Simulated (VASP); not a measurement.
Write the native input for VASP 6.6.1 that does the following.

```yaml
Task: single point
Functional: RPBE
Dispersion: D3(BJ)
Potentials_or_basis: VASP PAW PBE potentials, release 64 (Cs_sv, I)
Cutoff: 500 eV
k_mesh: 6 × 6 × 6
Occupations: fermi-dirac, width 0.05 eV
Spin: no spin polarisation
Dipole_correction: no
Further_INCAR_settings: ALGO = Normal; EDIFF = 1e-06; NBANDS = 15
```

The structure of CsI lies in POSCAR:

```
CsI
1.0
    4.5360500832      0.0000000000      0.0000000000
    0.0000000000      4.5360500832      0.0000000000
    0.0000000000      0.0000000000      4.5360500832
Cs I
1 1
Direct
    0.0000000000      0.0000000000      0.0000000000
    0.5000000000      0.5000000000      0.5000000000
```

One way to write it, as run:

INCAR

```
SYSTEM = CsI
  PREC = Accurate
  ENCUT = 500
  EDIFF = 1E-6
  ISMEAR = -1
  SIGMA = 0.05
  LREAL = .False.
  LASPH = .True.
  NELM = 120
  ALGO = Normal
  ISIF = 2
  LWAVE = .False.
  LCHARG = .False.
  GGA = RP
  IVDW = 12
  NBANDS = 15
  GGA_COMPAT = .False.
```

KPOINTS

```
Automatic mesh
0
Gamma
  6 6 6
  0 0 0
```

Potentials or basis: VASP PAW PBE potentials, release 64 (Cs_sv, I).

Launch:

```sh
$ cat potpaw_PBE.64/Cs_sv/POTCAR potpaw_PBE.64/I/POTCAR > POTCAR
$ mpirun -np 1 vasp_std > vasp.out
```

It gave:

The pressure is -6.2 GPa, the band gap on the k mesh is 4.22 eV, indirect (least direct gap 4.31 eV) and the dispersion energy per atom is -1.300 eV.

Caveat: the PAW data sets were made with another functional, which shifts forces and pressure a little; spin-orbit coupling is left out, which moves the levels of the heavy elements.

Run time: 12 s on 1 thread of Intel(R) Xeon(R) 6975P-C (Granite Rapids), on a shared host, peak memory 0.21 GiB.
